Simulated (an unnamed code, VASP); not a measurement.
MoN2 in VASP and in the unnamed code

The input INCAR:

```
SYSTEM = MoN2
ALGO     = Fast           ! electronic algorithm
EDIFF    = 1E-6           ! SCF threshold, eV
ENCUT    = 520            ! plane-wave cutoff, eV
GGA      = PS             ! functional
ISIF     = 2              ! what is computed and relaxed
ISMEAR   = -1             ! smearing method
LASPH    = .True.         ! aspherical terms in the spheres
LCHARG   = .True.         ! write CHGCAR
LDAU     = .True.         ! DFT+U
LDAUJ    = 0 0          
LDAUL    = 2 -1           ! shell
LDAUPRINT= 1            
LDAUTYPE = 2            
LDAUU    = 3 0            ! U, eV
LELF     = .True.         ! ELF
LMAXMIX  = 4              ! l up to which the mixer works
LREAL    = .False.        ! projectors in reciprocal space
LVHAR    = .True.       
LWAVE    = .False.        ! write WAVECAR
NBANDS   = 33             ! bands
NELM     = 150            ! most SCF steps
PREC     = Accurate       ! precision mode
SIGMA    = 0.05           ! smearing width, eV
```

Contents of KPOINTS:

```
k-points
0
Gamma
  6 6 10
  0 0 0
```

Contents of POSCAR:

```
MoN2
1.0
    4.3480530000      0.0000000000      0.0000000000
    0.0000000000      4.3480530000      0.0000000000
    0.0000000000      0.0000000000      2.7674600000
Mo N
2 4
Direct
    0.0000000000      0.0000000000      0.0000000000
    0.5000000000      0.5000000000      0.0000000000
    0.6116470000      0.8883530000      0.5000000000
    0.3883530000      0.1116470000      0.5000000000
    0.1116470000      0.6116470000      0.5000000000
    0.8883530000      0.3883530000      0.5000000000
```

Contents of input.yaml:

```yaml
crystal:
  lattice:
    - [4.348053, 0.0, 0.0]
    - [0.0, 4.348053, 0.0]
    - [0.0, 0.0, 2.76746]
  atoms:
    - { symbol: Mo, position: [0.0, 0.0, 0.0] }
    - { symbol: Mo, position: [0.5, 0.5, 0.0] }
    - { symbol: "N", position: [0.611647, 0.888353, 0.5] }
    - { symbol: "N", position: [0.388353, 0.111647, 0.5] }
    - { symbol: "N", position: [0.111647, 0.611647, 0.5] }
    - { symbol: "N", position: [0.888353, 0.388353, 0.5] }
hamiltonian:
  xc: pbesol
  pseudopotentials: { kind: paw }
  hubbard: { sites: [{ species: Mo, l: d, u_eff: 3.0 }] }
kpoints:
  mp_grid: { grid: [6, 6, 10] }
  band_path:
    path:
      - [[0.0, 0.0, 0.0], [0.0, 0.5, 0.0], [0.5, 0.5, 0.0], [0.0, 0.0, 0.0], [0.0, 0.0, 0.5], [0.0, 0.5, 0.5], [0.5, 0.5, 0.5], [0.0, 0.0, 0.5]]
      - [[0.0, 0.5, 0.0], [0.0, 0.5, 0.5]]
      - [[0.5, 0.5, 0.0], [0.5, 0.5, 0.5]]
    npoints: 14
scf:
  occupations: { method: fermi_dirac, width: 0.05 }
  n_extra_bands: 15
output:
  forces: true
  stress: true
  eigenvalues: true
  fatbands: false
```

Alike in both runs: functional PBEsol; k mesh 6 × 6 × 10; occupations fermi-dirac, width 0.05 eV; no spin polarisation; Hubbard terms Mo d U = 3.0 eV.

|  | VASP | unnamed code |
| --- | --- | --- |
| version | VASP 6.6.1 | unnamed code |
| potentials or method | VASP PAW PBE potentials, release 64 (Mo_sv, N) | unnamed-code PAW |
| plane-wave cutoff (eV) | 520 | 420 |
| valence electrons in the cell | 48 | 48 |
| task | single point | band structure |

VASP gave:

```
gap on the k mesh at the Fermi level (eV)                     : none
pressure (GPa)                                                : -9.1
traceless stress, the component that is largest in VASP (GPa) : 0.35
rms of the force components (eV/Å)                            : 0.071
```

Task: Estimate the unnamed code's values.

Result: gap on the k mesh at the Fermi level (eV): none; pressure (GPa): -12.8; traceless stress, the component that is largest in VASP (GPa): 0.25; rms of the force components (eV/Å): 0.044.

VASP's potentials were made for PBE, not for PBEsol. The programs project onto different local orbitals, so the same U acts differently, and such runs can settle in different states. Atom by atom the forces differ by 0.114 eV/Å (rms over components). A gap of «none» marks a metal or a gap that the smearing closes.

Cost of the runs:

|  | VASP | unnamed code |
| --- | --- | --- |
| wall time | not given | 8.8 s |
| run on | 1 core | 2 threads |
| processor | virtual AMD Turin | Arm Neoverse V1 |
| launch command | `mpirun -np 1 vasp_std > vasp.out` | `dft run input.yaml --threads 2 --pin off --max-ram 5632MiB --backend cpu --events-out ev --progress --plain --runs-dir out` |

Each run was timed once on a shared host, so it is rough. A time includes anything else that the run computed. The unnamed code was a development build.
